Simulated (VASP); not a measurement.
As3Se: single point with PBE

As3Se:

```
As Se
1.0
     3.80578    0.00000    0.00000
     0.00000    5.56058    0.00000
     0.00000    0.00000    4.10772
As Se
3 1
Direct
  0.50000 0.50000 0.62141
  0.00000 0.50000 0.21918
  0.50000 0.00000 0.67111
  0.00000 0.00000 0.16830
```

The cell was generated, and may not be a known phase.

| Quantity | Value |
| --- | --- |
| Program | VASP 6.6.1 |
| Task | single point |
| Functional | PBE |
| Potentials or basis | VASP PAW PBE potentials, release 64 (As, Se) |
| Cutoff | 500 eV |
| k mesh | 4 × 4 × 4 |
| Occupations | gaussian, width 0.1 eV |
| Spin | no spin polarisation |
| Dipole correction | no |
| Further INCAR settings | ALGO = Normal; EDIFF = 1e-06; NBANDS = 18 |

| Quantity | Value |
| --- | --- |
| Pressure | 0.3 GPa |
| Largest force | 0.081 eV/Å |
| Band gap on the k mesh | zero (an odd number of electrons rules out a gap without spin polarisation) |

Forces on the atoms (eV/Å):
```
As   0.000  0.000 -0.081
As   0.000  0.000  0.050
As   0.000  0.000 -0.038
Se   0.000  0.000  0.068
```

Stress tensor (GPa, compression positive):
```
 1.58  0.00  0.00
 0.00 -0.47  0.00
 0.00  0.00 -0.07
```

Levels at points of the mesh, in eV from the Fermi level:
| k point | band 7 | band 8 | band 9 | band 10 | band 11 | band 12 | band 13 | band 14 |
| --- | --- | --- | --- | --- | --- | --- | --- | --- |
| (0.00, 0.00, 0.00) | -4.07 | -2.39 | -2.28 | -2.08 | 1.84 | 2.67 | 2.87 | 3.45 |
| (0.50, 0.00, 0.00) | -2.85 | -2.62 | -2.07 | -1.65 | -0.47 | -0.22 | 1.58 | 1.58 |
| (0.00, 0.50, 0.00) | -3.39 | -3.07 | -2.50 | -2.46 | 1.50 | 2.19 | 2.31 | 3.20 |
| (0.50, 0.50, 0.00) | -2.07 | -1.90 | -1.22 | -1.13 | -1.09 | -0.67 | -0.13 | -0.10 |
| (0.00, 0.00, 0.50) | -2.68 | -1.65 | -1.60 | -1.15 | -0.08 | 1.01 | 1.39 | 1.95 |
| (0.50, 0.00, 0.50) | -4.74 | -4.17 | -4.15 | -4.00 | 2.38 | 2.58 | 4.46 | 4.68 |
| (0.00, 0.50, 0.50) | -1.92 | -1.62 | -1.28 | -0.63 | -0.47 | -0.40 | -0.15 | 0.45 |
| (0.50, 0.50, 0.50) | -5.31 | -5.26 | -1.35 | -0.34 | 0.04 | 0.17 | 4.58 | 4.90 |

Run time: 38 s on 1 thread of Intel Xeon 8481C, on a shared host, peak memory 0.19 GiB.

Caveat: the k points lie up to 0.41 Å⁻¹ apart, too coarse for converged energies and pressures of a metal; an odd number of electrons without spin polarisation forces a metal; a magnetic or distorted state may lie lower.
